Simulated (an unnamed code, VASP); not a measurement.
This is a calculation of TiSe2 for VASP 6.6.1.

Contents of INCAR:

```
PREC = Accurate
ENCUT = 500
EDIFF = 1E-6
ISMEAR = -1
SIGMA = 0.03
LREAL = False
LASPH = True
NELM = 120
ALGO = Normal
ISIF = 2
LWAVE = False
LCHARG = False
GGA = PE
NBANDS = 19
GGA_COMPAT = False
```

KPOINTS

```
regular mesh
0
Gamma
  4 4 2
```

POSCAR

```
TiSe2
1.0
    3.5360000000      0.0000000000      0.0000000000
   -1.7680000000      3.0622658278      0.0000000000
    0.0000000000      0.0000000000      6.0040000000
Se Ti
2 1
Direct
    0.6666666667      0.3333333333      0.7448000000
    0.3333333333      0.6666666667      0.2552000000
    0.0000000000      0.0000000000      0.0000000000
```

Potentials or basis: VASP PAW PBE potentials, release 64 (Se, Ti_sv).

Command:

```sh
$ cat potpaw_PBE.64/Se/POTCAR potpaw_PBE.64/Ti_sv/POTCAR > POTCAR
$ mpirun -np 1 vasp_std > vasp.out
```

Question: Translate it to the unnamed code. Potentials there: all-electron LAPW, scalar-relativistic.

Answer: As run (the cutoff follows the program's own potentials):

input.yaml

```yaml
crystal:
  lattice:
    - [3.536, 0.0, 0.0]
    - [-1.768, 3.0622658278, 0.0]
    - [0.0, 0.0, 6.004]
  atoms:
    - { symbol: Se, position: [0.6666666667, 0.3333333333, 0.7448] }
    - { symbol: Se, position: [0.3333333333, 0.6666666667, 0.2552] }
    - { symbol: Ti, position: [0.0, 0.0, 0.0] }
kpoints:
  mp_grid: { grid: [4, 4, 2] }
scf:
  occupations: { method: fermi_dirac, width: 0.03 }
hamiltonian:
  xc: pbe
  pseudopotentials: { kind: all_electron, lapw: { basis_error: 0.003 } }
output:
  forces: true
  stress: true
  eigenvalues: true
```

Potentials or basis: all-electron LAPW, scalar-relativistic.

Command:

```console
$ dft run input.yaml --threads 2 --pin off --max-ram 6144MiB --backend cpu --events-out ev --progress --plain --runs-dir out
```

Both were run:

|  | VASP | unnamed code | unnamed code less VASP |
| --- | --- | --- | --- |
| gap on the k mesh at the Fermi level (eV) | none | none | - |
| pressure (GPa) | 1.4 | 1.4 | -0.07 |
| traceless stress, the component that is largest in VASP (GPa) | 1.81 | 1.82 | +0.006 |
| rms of the force components (eV/Å) | 0.099 | 0.090 | -0.0088 |

Atom by atom the forces differ by 0.009 eV/Å (rms over components). A gap of «none» marks a metal or a gap that the smearing closes. The unnamed code ran all-electron here, and VASP with PAW potentials.

The k mesh is coarse, so the values compare programs but aren't converged.

How long it took:

- unnamed code: 2 s of wall time on 2 threads of an Arm Neoverse V2, started by `dft run input.yaml --threads 2 --pin off --max-ram 6144MiB --backend cpu --events-out ev --progress --plain --runs-dir out`.

Each time is that of a single run on a shared host, so it is rough. A run may also have computed things that aren't shown. The unnamed code was a development build. These times show the scale of the cost.
